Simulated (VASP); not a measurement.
# C (Fm-3m) in VASP: single point with LDA

Aim: the single point of C with LDA.

All numbers are computed with VASP 6.6.1; they aren't measurements. Logs are shortened: lines on timing, memory, paths and dates and some standing lists are left out, and cuts for length are marked.

## Step 1: The cell of the first run

The structure is cubic, space group Fm-3m (No. 225). Conventional cell: a = 2.688 Å, b = 2.688 Å, c = 2.688 Å, α = 90.00°, β = 90.00°, γ = 90.00°. Within 2.5 Å of C (site symmetry m-3m) lie 12 C at 1.90 Å.

## Step 2: Single point, LDA (4.86 Å³/atom)

INCAR

```
PREC = Accurate ; ENCUT = 600
EDIFF = 1E-6 ; ISMEAR = -1
SIGMA = 0.1 ; LREAL = F
LASPH = T ; NELM = 120
ALGO = Normal ; ISIF = 2
LWAVE = F ; LCHARG = F
GGA = CA ; NBANDS = 8
GGA_COMPAT = F
```

KPOINTS

```
regular mesh
0
Gamma
  25 25 25
```

POSCAR

```
C
1.0
    0.0000000000      1.3439825649      1.3439825649
    1.3439825649      0.0000000000      1.3439825649
    1.3439825649      1.3439825649      0.0000000000
C
1
Direct
    0.0000000000      0.0000000000      0.0000000000
```

Potentials or basis: VASP PAW LDA potentials, release 64 (C).

Command:

```console
$ cat potpaw_LDA.64/C/POTCAR > POTCAR
$ mpirun -np 1 vasp_std > vasp.out
```

OUTCAR:

```text
PREC = Accurate
   ENCUT = 600
   EDIFF = 1E-6
   ISMEAR = -1
   LREAL = F
   LASPH = T
   NELM = 120
   ISIF = 2
   GGA = CA

 ion  position               nearest neighbor table
   1  0.000  0.000  0.000-

  LATTYP: Found a face centered cubic cell.
 ALAT       =     2.6879651298

  Lattice vectors:

 A1 = (   0.0000000000,   1.3439825649,   1.3439825649)
 A2 = (   1.3439825649,   0.0000000000,   1.3439825649)
 A3 = (   1.3439825649,   1.3439825649,   0.0000000000)

Analysis of symmetry for initial positions (statically):
=====================================================================
 Subroutine PRICEL returns:
 Original cell was already a primitive cell.

 Routine SETGRP: Setting up the symmetry group for a
 face centered cubic supercell.

 Subroutine GETGRP returns: Found 48 space group operations
 (whereof 48 operations were pure point group operations)
 out of a pool of 48 trial point group operations.

The static configuration has the point symmetry O_h .

Analysis of symmetry for dynamics (positions and initial velocities):
=====================================================================
 Subroutine PRICEL returns:
 Original cell was already a primitive cell.

 Routine SETGRP: Setting up the symmetry group for a
 face centered cubic supercell.

 Subroutine GETGRP returns: Found 48 space group operations
 (whereof 48 operations were pure point group operations)
 out of a pool of 48 trial point group operations.

The dynamic configuration has the point symmetry O_h .

 Subroutine INISYM returns: Found 48 space group operations
 (whereof 48 operations are pure point group operations),
 and found     1 'primitive' translations

----------------------------------------------------------------------------------------

                                     Primitive cell

  volume of cell :       4.8552

  direct lattice vectors                    reciprocal lattice vectors
     0.000000000  1.343982565  1.343982565    -0.372028636  0.372028636  0.372028636
     1.343982565  0.000000000  1.343982565     0.372028636 -0.372028636  0.372028636
     1.343982565  1.343982565  0.000000000     0.372028636  0.372028636 -0.372028636

  length of vectors
     1.900678371  1.900678371  1.900678371     0.644372499  0.644372499  0.644372499

  position of ions in fractional coordinates (direct lattice)
     0.000000000  0.000000000  0.000000000

  ion indices of the primitive-cell ions
   primitive index   ion index
                 1           1

----------------------------------------------------------------------------------------

 KPOINTS: regular mesh

Automatic generation of k-mesh.
 Grid dimensions read from file:
 generate k-points for:   25   25   25

 Generating k-lattice:

  Cartesian coordinates                     Fractional coordinates (reciprocal lattice)
    -0.014881145  0.014881145  0.014881145     0.040000000  0.000000000  0.000000000
     0.014881145 -0.014881145  0.014881145     0.000000000  0.040000000  0.000000000
     0.014881145  0.014881145 -0.014881145     0.000000000  0.000000000  0.040000000

  Length of vectors
     0.025774900  0.025774900  0.025774900

  Shift w.r.t. Gamma in fractional coordinates (k-lattice)
     0.000000000  0.000000000  0.000000000

 Subroutine IBZKPT returns following result:
 ===========================================

 Found    455 irreducible k-points:

 Following reciprocal coordinates:
            Coordinates               Weight
  0.000000  0.000000  0.000000      1.000000
  0.040000  0.000000  0.000000      8.000000
  0.080000  0.000000  0.000000      8.000000
  0.120000  0.000000  0.000000      8.000000
  0.160000  0.000000  0.000000      8.000000
  0.200000  0.000000  0.000000      8.000000
[... 16 lines left out ...]
  0.400000  0.040000  0.000000     24.000000
  0.440000  0.040000  0.000000     24.000000
 [... further k-points ...]
   k-points           NKPTS =    455   k-points in BZ     NKDIM =    455   number of bands    NBANDS=      8
   number of dos      NEDOS =    301   number of ions     NIONS =      1
   total plane-waves  NPLWV =   4096
   dimension x,y,z NGX =    16 NGY =   16 NGZ =   16
   dimension x,y,z NGXF=    32 NGYF=   32 NGZF=   32
   ions per type =               1
   NGX,Y,Z   is equivalent  to a cutoff of  13.99, 13.99, 13.99 a.u.
   NGXF,Y,Z  is equivalent  to a cutoff of  27.99, 27.99, 27.99 a.u.
 SYSTEM =  unknown system
   PREC   = accura    normal or accurate (medium, high low for compatibility)
   ISTART =      0    job   : 0-new  1-cont  2-samecut
   ICHARG =      2    charge: 1-file 2-atom 10-const
   ISPIN  =      1    spin polarized calculation?
   LNONCOLLINEAR =      F non collinear calculations
   LSORBIT =      F    spin-orbit coupling
   LASPH  =      T    aspherical Exc in radial PAW
   ENCUT  =  600.0 eV  44.10 Ry    6.64 a.u.   3.80  3.80  3.80*2*pi/ulx,y,z
   NELM   =    120;   NELMIN=  2; NELMDL= -5     # of ELM steps
   EDIFF  = 0.1E-05   stopping-criterion for ELM
   LREAL  =      F    real-space projection
   EDIFFG = 0.1E-04   stopping-criterion for IOM
   NSW    =      0    number of steps for IOM
   IBRION =     -1    ionic relax: 0-MD 1-quasi-New 2-CG
   NFREE  =      0    steps in history (QN), initial steepest desc. (CG)
   ISIF   =      2    stress and relaxation
   ISYM   =      2    0-nonsym 1-usesym 2-fastsym
   POTIM  = 0.5000    time-step for ionic-motion
   TEBEG  =    0.0;   TEEND  =   0.0 temperature during run
   PSTRESS=    0.0 pullay stress
   NELECT =       4.0000    total number of electrons
   NUPDOWN=      -1.0000    fix difference up-down
   EMIN   =  10.00;   EMAX   =-10.00  energy-range for DOS
   EFERMI =   0.00;   METHOD = LEGACY
   ISMEAR =    -1;   SIGMA  =   0.10  broadening in eV -4-tet -1-fermi 0-gaus
   EFERMI_NEDOS =   21; number of points for ismear=-14 and -15
   IALGO  =     38    algorithm
   IMIX   =      4    mixing-type and parameters
     AMIX     =   0.40;   BMIX     =  1.00
     AMIX_MAG =   1.60;   BMIX_MAG =  1.00
  volume/ion in A,a.u.               =       4.86        32.76
  Fermi-wavevector in a.u.,A,eV,Ry     =   1.534704  2.900169 32.046010  2.355315
  Thomas-Fermi vector in A             =   2.641595
   LORBIT       =      0    0 simple, 1 ext, 2 COOP (PROOUT), +10 PAW based schemes
   GGA     = CA    functional components
   LHFCALC =     F    Hartree Fock is set to
   AEXX    =    0.0000 exact exchange contribution
   IVDW    =     0    specifies the selected vdW correction
   LEPSILON=     F    determine dielectric tensor
   LRPA    =     F    only Hartree local field effects (RPA)
 non-spin polarized calculation
  energy-cutoff  :      600.00
  volume of cell :        4.86
 maximum number of plane-waves:       170
   NGX =  7   NGY =  7   NGZ =  7

 number of electron       4.0000000 magnetization

 Free energy of the ion-electron system (eV)
  ---------------------------------------------------
  ext. energy  EPLUGINS =         0.00000000
  ---------------------------------------------------
  free energy    TOTEN  =        -4.96767612 eV

  energy without entropy =       -4.95775121  energy(sigma->0) =       -4.96271366

 E-fermi :  14.4338     XC(G=0): -14.7853

 val. band max:       14.4311072044   @ k =  -0.4400   0.4000   0.1600
 cond. band min:      14.4740925044   @ k =  -0.4800   0.3600   0.0800
 fundamental gap:      0.0429852999
 Fermi energy:        14.4338220716

 k-point     1 :       0.0000    0.0000    0.0000
  band No.  band energies     occupation
      1     -10.7448      2.00000
      2      25.7610      0.00000
      3      25.7610      0.00000
      4      25.7610      0.00000
      5      50.3238      0.00000
      6      50.3238      0.00000
      7      50.3238      0.00000
      8      55.5208      0.00000

 k-point     2 :       0.0400    0.0000    0.0000
  band No.  band energies     occupation
      1     -10.6628      2.00000
      2      25.4778      0.00000
      3      25.7041      0.00000
      4      25.7041      0.00000
      5      49.3347      0.00000
      6      50.4716      0.00000
      7      50.4716      0.00000
      8      56.9081      0.00000

 k-point     3 :       0.0800    0.0000    0.0000
  band No.  band energies     occupation
      1     -10.4168      2.00000
      2      24.6381      0.00000
      3      25.5409      0.00000
      4      25.5409      0.00000
      5      47.7387      0.00000
      6      50.8761      0.00000
      7      50.8761      0.00000
      8      57.8090      0.00000

 k-point     4 :       0.1200    0.0000    0.0000
  band No.  band energies     occupation
      1     -10.0071      2.00000
      2      23.2813      0.00000
      3      25.2916      0.00000
      4      25.2916      0.00000
      5      46.4554      0.00000
      6      51.4014      0.00000
      7      51.4014      0.00000
      8      56.7138      0.00000

 k-point     5 :       0.1600    0.0000    0.0000
  band No.  band energies     occupation
      1      -9.4340      2.00000
      2      21.4899      0.00000
      3      24.9841      0.00000
      4      24.9841      0.00000
      5      45.6455      0.00000
      6      51.7712      0.00000
      7      51.7712      0.00000
      8      55.4768      0.00000
[... 177 lines left out ...]
 k-point    22 :       0.3600    0.0400    0.0000
  band No.  band energies     occupation
      1      -4.5672      2.00000
      2      10.6900      2.00000
      3      23.0526      0.00000
      4      23.6915      0.00000
      5      45.8448      0.00000
      6      46.8759      0.00000
      7      49.1253      0.00000
      8      52.3938      0.00000

 k-point    23 :       0.4000    0.0400    0.0000
  band No.  band energies     occupation
      1      -3.1107      2.00000
      2       8.3626      2.00000
      3      22.9281      0.00000
      4      23.3980      0.00000
      5      45.5807      0.00000
      6      47.0227      0.00000
      7      48.3163      0.00000
      8      51.8184      0.00000

 k-point    24 :       0.4400    0.0400    0.0000
  band No.  band energies     occupation
      1      -1.5360      2.00000
      2       6.1625      2.00000
      3      22.8768      0.00000
      4      23.1491      0.00000
      5      45.2148      0.00000
      6      47.4242      0.00000
      7      47.6859      0.00000
      8      51.4105      0.00000

 [... further k-points ...]

------------------------ aborting loop because EDIFF is reached ----------------------------------------

  FORCE on cell =-STRESS in cart. coord.  units (eV):
  Direction    XX          YY          ZZ          XY          YZ          ZX
  --------------------------------------------------------------------------------------
  -------------------------------------------------------------------------------------
  Total        3.4595602      3.4595602      3.4595602      0.0000000      0.0000000      0.0000000
  in kB     1141.6173740   1141.6173740   1141.6173740      0.0000000      0.0000000      0.0000000
  external PRESSURE =    1141.6173740 kB  Pullay stress =       0.0000000 kB

 VOLUME and BASIS-vectors are now :
 -----------------------------------------------------------------------------
  energy-cutoff  :      600.00
  volume of cell :        4.86
      direct lattice vectors                 reciprocal lattice vectors
     0.000000000  1.343982565  1.343982565    -0.372028636  0.372028636  0.372028636
     1.343982565  0.000000000  1.343982565     0.372028636 -0.372028636  0.372028636
     1.343982565  1.343982565  0.000000000     0.372028636  0.372028636 -0.372028636

 POSITION                                       TOTAL-FORCE (eV/Angst)
 -----------------------------------------------------------------------------------
      0.00000      0.00000      0.00000        -0.000000     -0.000000     -0.000000
 -----------------------------------------------------------------------------------
    total drift:                                0.000000      0.000000      0.000000

  FREE ENERGIE OF THE ION-ELECTRON SYSTEM (eV)
  ---------------------------------------------------
  free  energy   TOTEN  =        -4.9676761200 eV

  energy  without entropy=       -4.9577512053  energy(sigma->0) =       -4.96271366
```

Wall time 5.3 s (1 thread of Intel Xeon 8481C, shared host); peak memory 0.12 GiB.

Results:

- Free energy: -4.9677 eV
- Pressure: 114.2 GPa
- Band gap on the k mesh: zero (bands 2 and 3 overlap by 15.18 eV)

Levels at points of the mesh, in eV from the Fermi level:
```
           k point  band 1  band 2  band 3  band 4  band 5  band 6
(0.00, 0.00, 0.00)  -25.18   11.33   11.33   11.33   35.89   35.89
```

Caveat: the cell stands under pressure.

The gap in the log of VASP goes by the Fermi energy; the results here count the filled bands.